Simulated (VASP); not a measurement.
Write the native input for VASP 6.6.1 that does the following.

```
Task                   : single point
Functional             : r2SCAN
Dispersion             : rVV10
Potentials or basis    : VASP PAW PBE potentials, release 64 (P)
Cutoff                 : 550 eV
k mesh                 : 20 × 20 × 20
Occupations            : gaussian, width 0.1 eV
Spin                   : no spin polarisation
Dipole correction      : no
Further INCAR settings : ALGO = Normal; EDIFF = 1e-06; NBANDS = 8
```

The system is P.

```xyz
1
Lattice="2.1233 0.0000 0.0000 0.0000 2.1233 0.0000 0.0000 0.0000 2.1233" Properties=species:S:1:pos:R:3 pbc="T T T"
P     0.0000    0.0000    0.0000
```

This isn't the form of P at room conditions, which is orthorhombic.

The input as run:

POSCAR

```
P
1.0
    2.1232645024      0.0000000000      0.0000000000
    0.0000000000      2.1232645024      0.0000000000
    0.0000000000      0.0000000000      2.1232645024
P
1
Direct
    0.0000000000      0.0000000000      0.0000000000
```

INCAR.step1

```
SYSTEM = P
ALGO = Normal ; EDIFF = 1E-5
ENCUT = 550 ; GGA = PE
GGA_COMPAT = .FALSE. ; ISMEAR = 0
LASPH = .TRUE. ; LCHARG = .FALSE.
LREAL = .FALSE. ; LWAVE = .TRUE.
NBANDS = 8 ; NELM = 120
PREC = Accurate ; SIGMA = 0.1
```

INCAR.step2

```
SYSTEM = P
ALGO = Normal ; BPARAM = 11.95
CPARAM = 0.0093 ; EDIFF = 1E-6
ENCUT = 550 ; GGA_COMPAT = .FALSE.
ISIF = 2 ; ISMEAR = 0
ISTART = 1 ; IVDW_NL = 2
LASPH = .TRUE. ; LCHARG = .TRUE.
LELF = .TRUE. ; LMIXTAU = .TRUE.
LREAL = .FALSE. ; LUSE_VDW = .TRUE.
LVHAR = .TRUE. ; LWAVE = .FALSE.
METAGGA = R2SCAN ; NBANDS = 8
NELM = 120 ; PREC = Accurate
SIGMA = 0.1
```

KPOINTS

```
k-points
0
G
  20 20 20
  0 0 0
```

Potentials or basis: VASP PAW PBE potentials, release 64 (P).

Launch:

```console
$ cat potpaw_PBE.64/P/POTCAR > POTCAR
$ cp INCAR.step1 INCAR
$ mpirun -np 1 vasp_std > vasp.out
$ cp INCAR.step2 INCAR
$ mpirun -np 1 vasp_std > vasp.out
```

Results of the run:

```yaml
Pressure: 118.0 GPa
Band_gap_on_the_k_mesh: zero (an odd number of electrons rules out a gap without spin polarisation)
```

Caveat: the cell stands under pressure; the PAW data sets were made with another functional, which shifts forces and pressure a little; an odd number of electrons without spin polarisation forces a metal; a magnetic or distorted state may lie lower.

It took 43 s on 1 thread of Intel Xeon 8259CL, with other jobs on the host, peak memory 0.16 GiB.
